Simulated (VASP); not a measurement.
# SnTeSe in VASP: further runs

SnTeSe is run at these levels: PBE+D3(BJ); tasks: single point.

Everything below comes from runs of VASP 6.6.1. Logs are shortened: lines on timing, memory, paths and dates and some standing lists are left out, and cuts for length are marked.

## Step 1: The cell of the first run

The cell holds a slab with vacuum, 3 atoms: a = 3.679 Å, b = 3.679 Å, c = 32.000 Å, α = 90.00°, β = 90.00°, γ = 120.00°.

## Step 2: Single point, PBE+D3(BJ)

Contents of INCAR:

```
ALGO = Normal
DIPOL = 0.5 0.5 0.500
EDIFF = 1E-6
ENCUT = 400
GGA = PE
GGA_COMPAT = False
IDIPOL = 3
ISIF = 2
ISMEAR = 0
IVDW = 12
LASPH = True
LCHARG = False
LDIPOL = True
LREAL = False
LWAVE = False
NBANDS = 20
NELM = 120
NELMDL = -8
PREC = Accurate
SIGMA = 0.1
```

Contents of KPOINTS:

```
k-points
0
Gamma
  15 15 1
```

Contents of POSCAR:

```
SnTeSe
1.0
    3.6790427128      0.0000000000      0.0000000000
   -1.8395213564      3.1861444509      0.0000000000
    0.0000000000      0.0000000000     32.0000000000
Sn Se Te
1 1 1
Direct
    0.0000000000      0.0000000000      0.5076796408
    0.3333333333      0.6666666667      0.5602799932
    0.3333333333      0.6666666667      0.4320403659
```

Potentials or basis: VASP PAW PBE potentials, release 64 (Sn_d, Se, Te).

On the command line:

```sh
$ cat potpaw_PBE.64/Sn_d/POTCAR potpaw_PBE.64/Se/POTCAR potpaw_PBE.64/Te/POTCAR > POTCAR
$ mpirun -np 1 vasp_std > vasp.out
```

OUTCAR:

```text
EDIFF = 1E-6
   ENCUT = 400
   GGA = PE
   ISIF = 2
   ISMEAR = 0
   IVDW = 12
   LASPH = True
   LREAL = False
   NELM = 120
   NELMDL = -8
   PREC = Accurate
 IVDW          = 12

 ion  position               nearest neighbor table
   1  0.000  0.000  0.508-   2 2.71   2 2.71   2 2.71   3 3.22   3 3.22   3 3.22
   2  0.333  0.667  0.560-   1 2.71   1 2.71   1 2.71
   3  0.333  0.667  0.432-   1 3.22   1 3.22   1 3.22

  LATTYP: Found a hexagonal cell.
 ALAT       =     3.6790427128
 C/A-ratio  =     8.6979147833

  Lattice vectors:

 A1 = (   3.6790427128,   0.0000000000,   0.0000000000)
 A2 = (  -1.8395213564,   3.1861444509,   0.0000000000)
 A3 = (   0.0000000000,   0.0000000000,  32.0000000000)

Analysis of symmetry for initial positions (statically):
=====================================================================
 Subroutine PRICEL returns:
 Original cell was already a primitive cell.

 Routine SETGRP: Setting up the symmetry group for a
 hexagonal supercell.

 Subroutine GETGRP returns: Found  6 space group operations
 (whereof  6 operations were pure point group operations)
 out of a pool of 24 trial point group operations.

The static configuration has the point symmetry C_3v.

Analysis of symmetry for dynamics (positions and initial velocities):
=====================================================================
 Subroutine PRICEL returns:
 Original cell was already a primitive cell.

 Routine SETGRP: Setting up the symmetry group for a
 hexagonal supercell.

 Subroutine GETGRP returns: Found  6 space group operations
 (whereof  6 operations were pure point group operations)
 out of a pool of 24 trial point group operations.

The dynamic configuration has the point symmetry C_3v.

 Subroutine INISYM returns: Found  6 space group operations
 (whereof  6 operations are pure point group operations),
 and found     1 'primitive' translations

----------------------------------------------------------------------------------------

                                     Primitive cell

  volume of cell :     375.1028

  direct lattice vectors                    reciprocal lattice vectors
     3.679042713  0.000000000  0.000000000     0.271809837  0.156929483  0.000000000
    -1.839521356  3.186144451  0.000000000     0.000000000  0.313858965  0.000000000
     0.000000000  0.000000000 32.000000000     0.000000000  0.000000000  0.031250000

  length of vectors
     3.679042713  3.679042713 32.000000000     0.313858965  0.313858965  0.031250000

  position of ions in fractional coordinates (direct lattice)
     0.000000000  0.000000000  0.507679641
     0.333333333  0.666666667  0.560279993
     0.333333333  0.666666667  0.432040366

  ion indices of the primitive-cell ions
   primitive index   ion index
                 1           1
                 2           2
                 3           3

----------------------------------------------------------------------------------------

 KPOINTS: k-points

Automatic generation of k-mesh.
 Grid dimensions read from file:
 generate k-points for:   15   15    1

 Generating k-lattice:

  Cartesian coordinates                     Fractional coordinates (reciprocal lattice)
     0.018120656  0.010461966  0.000000000     0.066666667  0.000000000  0.000000000
     0.000000000  0.020923931  0.000000000     0.000000000  0.066666667  0.000000000
     0.000000000  0.000000000  0.031250000     0.000000000  0.000000000  1.000000000

  Length of vectors
     0.020923931  0.020923931  0.031250000

  Shift w.r.t. Gamma in fractional coordinates (k-lattice)
     0.000000000  0.000000000  0.000000000

 Subroutine IBZKPT returns following result:
 ===========================================

 Found     27 irreducible k-points:

 Following reciprocal coordinates:
            Coordinates               Weight
  0.000000  0.000000  0.000000      1.000000
  0.066667  0.000000  0.000000      6.000000
  0.133333 -0.000000  0.000000      6.000000
  0.200000 -0.000000  0.000000      6.000000
  0.266667 -0.000000  0.000000      6.000000
  0.333333  0.000000  0.000000      6.000000
[... 16 lines left out ...]
  0.333333  0.200000  0.000000     12.000000
  0.400000  0.200000  0.000000      6.000000
 [... further k-points ...]
   k-points           NKPTS =     27   k-points in BZ     NKDIM =     27   number of bands    NBANDS=     20
   number of dos      NEDOS =    301   number of ions     NIONS =      3
   total plane-waves  NPLWV = 120960
   dimension x,y,z NGX =    24 NGY =   24 NGZ =  210
   dimension x,y,z NGXF=    48 NGYF=   48 NGZF=  420
   ions per type =               1   1   1
   NGX,Y,Z   is equivalent  to a cutoff of  10.84, 10.84, 10.91 a.u.
   NGXF,Y,Z  is equivalent  to a cutoff of  21.69, 21.69, 21.82 a.u.
 SYSTEM =  unknown system
   PREC   = accura    normal or accurate (medium, high low for compatibility)
   ISTART =      0    job   : 0-new  1-cont  2-samecut
   ICHARG =      2    charge: 1-file 2-atom 10-const
   ISPIN  =      1    spin polarized calculation?
   LNONCOLLINEAR =      F non collinear calculations
   LSORBIT =      F    spin-orbit coupling
   LASPH  =      T    aspherical Exc in radial PAW
   ENCUT  =  400.0 eV  29.40 Ry    5.42 a.u.   6.00  6.00 52.18*2*pi/ulx,y,z
   NELM   =    120;   NELMIN=  2; NELMDL= -8     # of ELM steps
   EDIFF  = 0.1E-05   stopping-criterion for ELM
   LREAL  =      F    real-space projection
[... 7 lines left out ...]
   TEBEG  =    0.0;   TEEND  =   0.0 temperature during run
   PSTRESS=    0.0 pullay stress
   NELECT =      26.0000    total number of electrons
   NUPDOWN=      -1.0000    fix difference up-down
   EMIN   =  10.00;   EMAX   =-10.00  energy-range for DOS
   EFERMI =   0.00;   METHOD = LEGACY
   ISMEAR =     0;   SIGMA  =   0.10  broadening in eV -4-tet -1-fermi 0-gaus
   EFERMI_NEDOS =   21; number of points for ismear=-14 and -15
   IALGO  =     38    algorithm
   IMIX   =      4    mixing-type and parameters
     AMIX     =   0.40;   BMIX     =  1.00
     AMIX_MAG =   1.60;   BMIX_MAG =  1.00
  volume/ion in A,a.u.               =     125.03       843.77
  Fermi-wavevector in a.u.,A,eV,Ry     =   0.672485  1.270812  6.153043  0.452236
  Thomas-Fermi vector in A             =   1.748619
   LORBIT       =      0    0 simple, 1 ext, 2 COOP (PROOUT), +10 PAW based schemes
   GGA     = PE    functional components
   LHFCALC =     F    Hartree Fock is set to
   AEXX    =    0.0000 exact exchange contribution
   IVDW    =    12    specifies the selected vdW correction
   LEPSILON=     F    determine dielectric tensor
   LRPA    =     F    only Hartree local field effects (RPA)
 non-spin polarized calculation
 Gauss-broadening in eV      SIGMA  =   0.10
  energy-cutoff  :      400.00
  volume of cell :      375.10
 maximum number of plane-waves:      6878
 NGX is ok and might be reduce to    24
   NGX = 11   NGY = 11   NGZ =105

 dipolmoment           0.000000      0.000000     -0.044519 electrons x Angstroem

 number of electron      26.0000005 magnetization

 dipolmoment           0.000000      0.000000      0.013937 electrons x Angstroem

 Free energy of the ion-electron system (eV)
  ---------------------------------------------------
  ext. energy  EPLUGINS =         0.00000000
  ---------------------------------------------------
  free energy    TOTEN  =       -10.42839935 eV

  energy without entropy =      -10.41705149  energy(sigma->0) =      -10.42272542

 E-fermi :  -2.6813     XC(G=0):  -2.5329

 val. band max:       -2.7422196530   @ k =   0.1333  -0.0000   0.0000
 cond. band min:      -2.6671246932   @ k =   0.4667   0.0000   0.0000
 fundamental gap:      0.0750949598
 Fermi energy:        -2.6812968903

 k-point     1 :       0.0000    0.0000    0.0000
  band No.  band energies     occupation
      1     -24.1293      2.00000
      2     -24.1293      2.00000
      3     -24.0689      2.00000
      4     -24.0509      2.00000
      5     -24.0509      2.00000
      6     -16.5374      2.00000
[... 12 lines left out ...]
     19       2.2041      0.00000
     20       2.5018      0.00000

 k-point     2 :       0.0667    0.0000    0.0000
  band No.  band energies     occupation
      1     -24.1301      2.00000
      2     -24.1265      2.00000
      3     -24.0673      2.00000
      4     -24.0530      2.00000
      5     -24.0513      2.00000
      6     -16.4920      2.00000
[... 12 lines left out ...]
     19       2.2943      0.00000
     20       2.5716      0.00000

 k-point     3 :       0.1333   -0.0000    0.0000
  band No.  band energies     occupation
      1     -24.1327      2.00000
      2     -24.1186      2.00000
      3     -24.0630      2.00000
      4     -24.0586      2.00000
      5     -24.0523      2.00000
      6     -16.3589      2.00000
[... 12 lines left out ...]
     19       2.5031      0.00000
     20       2.7584      0.00000

 k-point     4 :       0.2000   -0.0000    0.0000
  band No.  band energies     occupation
      1     -24.1370      2.00000
      2     -24.1070      2.00000
      3     -24.0682      2.00000
      4     -24.0545      2.00000
      5     -24.0537      2.00000
      6     -16.1485      2.00000
[... 12 lines left out ...]
     19       2.6998      0.00000
     20       3.0404      0.00000

 k-point     5 :       0.2667   -0.0000    0.0000
  band No.  band energies     occupation
      1     -24.1428      2.00000
      2     -24.0940      2.00000
      3     -24.0777      2.00000
      4     -24.0550      2.00000
      5     -24.0456      2.00000
      6     -15.8810      2.00000
[... 12 lines left out ...]
     19       2.9633      0.00000
     20       3.4407      0.00000

 k-point     6 :       0.3333    0.0000    0.0000
  band No.  band energies     occupation
      1     -24.1488      2.00000
      2     -24.0865      2.00000
      3     -24.0822      2.00000
      4     -24.0554      2.00000
      5     -24.0367      2.00000
      6     -15.5911      2.00000
[... 12 lines left out ...]
     19       3.2678      0.00000
     20       3.8757      0.00000

 k-point     7 :       0.4000   -0.0000    0.0000
  band No.  band energies     occupation
      1     -24.1538      2.00000
      2     -24.0931      2.00000
      3     -24.0745      2.00000
      4     -24.0543      2.00000
      5     -24.0297      2.00000
      6     -15.3329      2.00000
[... 12 lines left out ...]
     19       3.1464      0.00000
     20       4.2910      0.00000
[... 277 lines left out ...]
 k-point    20 :       0.4000    0.1333    0.0000
  band No.  band energies     occupation
      1     -24.1474      2.00000
      2     -24.0938      2.00000
      3     -24.0772      2.00000
      4     -24.0576      2.00000
      5     -24.0262      2.00000
      6     -15.1122      2.00000
[... 12 lines left out ...]
     19       3.7412      0.00000
     20       4.8645      0.00000

 k-point    21 :       0.2000    0.2000    0.0000
  band No.  band energies     occupation
      1     -24.1379      2.00000
      2     -24.0927      2.00000
      3     -24.0827      2.00000
      4     -24.0610      2.00000
      5     -24.0343      2.00000
      6     -15.5231      2.00000
[... 12 lines left out ...]
     19       3.9026      0.00000
     20       4.2029      0.00000

 k-point    22 :       0.2667    0.2000    0.0000
  band No.  band energies     occupation
      1     -24.1378      2.00000
      2     -24.0906      2.00000
      3     -24.0838      2.00000
      4     -24.0631      2.00000
      5     -24.0294      2.00000
      6     -15.2802      2.00000
[... 12 lines left out ...]
     19       4.3612      0.00000
     20       4.7472      0.00000

 k-point    23 :       0.3333    0.2000    0.0000
  band No.  band energies     occupation
      1     -24.1382      2.00000
      2     -24.0910      2.00000
      3     -24.0824      2.00000
      4     -24.0634      2.00000
      5     -24.0271      2.00000
      6     -15.0985      2.00000
[... 12 lines left out ...]
     19       4.5628      0.00000
     20       5.1096      0.00000

 k-point    24 :       0.4000    0.2000    0.0000
  band No.  band energies     occupation
      1     -24.1384      2.00000
      2     -24.0914      2.00000
      3     -24.0817      2.00000
      4     -24.0630      2.00000
      5     -24.0265      2.00000
      6     -15.0302      2.00000
[... 12 lines left out ...]
     19       4.5429      0.00000
     20       5.2048      0.00000

 [... further k-points ...]

------------------------ aborting loop because EDIFF is reached ----------------------------------------

 vacuum level on the upper side and lower side of the slab       (xc-potential included)         0.099        -0.113

 Edisp (eV)   -0.86516

 E8    (eV) :    -0.4127

  FORCE on cell =-STRESS in cart. coord.  units (eV):
  Direction    XX          YY          ZZ          XY          YZ          ZX
  --------------------------------------------------------------------------------------
  -------------------------------------------------------------------------------------
  Total       0.06434     0.06434    -0.06589    -0.00000     0.00000     0.00000
  in kB       0.27482     0.27482    -0.28143    -0.00000     0.00000     0.00000
  external pressure =        0.09 kB  Pullay stress =        0.00 kB

 VOLUME and BASIS-vectors are now :
 -----------------------------------------------------------------------------
  energy-cutoff  :      400.00
  volume of cell :      375.10
      direct lattice vectors                 reciprocal lattice vectors
     3.679042713  0.000000000  0.000000000     0.271809837  0.156929483  0.000000000
    -1.839521356  3.186144451  0.000000000     0.000000000  0.313858965  0.000000000
     0.000000000  0.000000000 32.000000000     0.000000000  0.000000000  0.031250000

 POSITION                                       TOTAL-FORCE (eV/Angst)
 -----------------------------------------------------------------------------------
      0.00000      0.00000     16.24575         0.000000      0.000000     -0.069595
     -0.00000      2.12410     17.92896        -0.000000     -0.000000      0.031146
     -0.00000      2.12410     13.82529        -0.000000      0.000000      0.038449
 -----------------------------------------------------------------------------------
    total drift:                                0.000000     -0.000000      0.000188

  FREE ENERGIE OF THE ION-ELECTRON SYSTEM (eV)
  ---------------------------------------------------
  free  energy   TOTEN  =       -11.2935620069 eV

  energy  without entropy=      -11.2822141429  energy(sigma->0) =      -11.28788807

 vacuum level on the upper side and lower side of the slab         2.534         2.319
```

Wall time 2.7 min (1 thread of AMD EPYC 7R13 (Zen 3), shared host); peak memory 0.39 GiB.

What came out:

```yaml
Free_energy: -11.2936 eV
Largest_force: 0.070 eV/Å
Band_gap_on_the_k_mesh: zero (bands 13 and 14 overlap by 2.01 eV)
Dispersion_energy_per_atom: -0.288 eV
```

Forces in eV/Å, atoms in the order of the input:
```
Sn   0.000  0.000 -0.070
Se   0.000  0.000  0.031
Te   0.000  0.000  0.038
```

Caveat: spin-orbit coupling is left out, which moves the levels of the heavy elements.

## Step 3: Single point, PBE+D3(BJ)

This run uses another cell than the first one.

Contents of INCAR:

```
SYSTEM = SnTeSe
ALGO = Normal ; DIPOL = 0.5 0.5 0.500
EDIFF = 1E-6 ; ENCUT = 400
GGA = PE ; GGA_COMPAT = .False.
IDIPOL = 3 ; ISIF = 2
ISMEAR = 0 ; IVDW = 12
LASPH = .True. ; LCHARG = .False.
LDIPOL = .True. ; LREAL = .False.
LWAVE = .False. ; NBANDS = 20
NELM = 120 ; NELMDL = -8
PREC = Accurate ; SIGMA = 0.1
```

Contents of KPOINTS:

```
k-points
0
Gamma
  15 15 1
  0 0 0
```

Contents of POSCAR:

```
SnTeSe
1.0
    3.6874454893      0.0000000000      0.0000000000
   -1.8437227446      3.1934214688      0.0000000000
    0.0000000000      0.0000000000     32.0000000000
Sn Se Te
1 1 1
Direct
    0.0000000000      0.0000000000      0.5073807750
    0.3333333333      0.6666666667      0.5600276046
    0.3333333333      0.6666666667      0.4325916203
```

Potentials or basis: VASP PAW PBE potentials, release 64 (Sn_d, Se, Te).

On the command line:

```sh
$ cat potpaw_PBE.64/Sn_d/POTCAR potpaw_PBE.64/Se/POTCAR potpaw_PBE.64/Te/POTCAR > POTCAR
$ mpirun -np 1 vasp_std > vasp.out
```

OUTCAR:

```text
SYSTEM = SnTeSe
   EDIFF = 1E-6
   ENCUT = 400
   GGA = PE
   ISIF = 2
   ISMEAR = 0
   IVDW = 12
   LASPH = .True.
   LREAL = .False.
   NELM = 120
   NELMDL = -8
   PREC = Accurate
 IVDW          = 12

 ion  position               nearest neighbor table
   1  0.000  0.000  0.507-   2 2.71   2 2.71   2 2.71   3 3.20   3 3.20   3 3.20
   2  0.333  0.667  0.560-   1 2.71   1 2.71   1 2.71
   3  0.333  0.667  0.433-   1 3.20   1 3.20   1 3.20

  LATTYP: Found a hexagonal cell.
 ALAT       =     3.6874454893
 C/A-ratio  =     8.6780943862

[... 755 lines left out ...]
  FORCE on cell =-STRESS in cart. coord.  units (eV):
  Direction    XX          YY          ZZ          XY          YZ          ZX
  --------------------------------------------------------------------------------------
  -------------------------------------------------------------------------------------
  Total      -0.01013    -0.01013     0.00878    -0.00000     0.00000     0.00000
  in kB      -0.04309    -0.04309     0.03733    -0.00000     0.00000     0.00000
  external pressure =       -0.02 kB  Pullay stress =        0.00 kB

 VOLUME and BASIS-vectors are now :
 -----------------------------------------------------------------------------
  energy-cutoff  :      400.00
  volume of cell :      376.82
      direct lattice vectors                 reciprocal lattice vectors
     3.687445489  0.000000000  0.000000000     0.271190450  0.156571879  0.000000000
    -1.843722745  3.193421469  0.000000000     0.000000000  0.313143758  0.000000000
     0.000000000  0.000000000 32.000000000     0.000000000  0.000000000  0.031250000

 POSITION                                       TOTAL-FORCE (eV/Angst)
 -----------------------------------------------------------------------------------
      0.00000      0.00000     16.23618        -0.000000     -0.000000     -0.015233
     -0.00000      2.12895     17.92088        -0.000000      0.000000      0.017048
     -0.00000      2.12895     13.84293         0.000000     -0.000000     -0.001815
 -----------------------------------------------------------------------------------
    total drift:                                0.000000     -0.000000      0.000718

  FREE ENERGIE OF THE ION-ELECTRON SYSTEM (eV)
  ---------------------------------------------------
  free  energy   TOTEN  =       -11.2943573302 eV

  energy  without entropy=      -11.2837530351  energy(sigma->0) =      -11.28905518

 vacuum level on the upper side and lower side of the slab         2.535         2.301
```

Wall time 2.7 min (1 thread of AMD EPYC 7R13 (Zen 3), shared host); peak memory 0.39 GiB.

What came out:

- Free energy: -11.2944 eV
- Largest force: 0.017 eV/Å
- Band gap on the k mesh: zero (bands 13 and 14 overlap by 1.94 eV)
- Dispersion energy per atom: -0.288 eV

Forces on the atoms (eV/Å):
```
Sn   0.000  0.000 -0.015
Se   0.000  0.000  0.017
Te   0.000  0.000 -0.002
```

Caveat: spin-orbit coupling is left out, which moves the levels of the heavy elements.
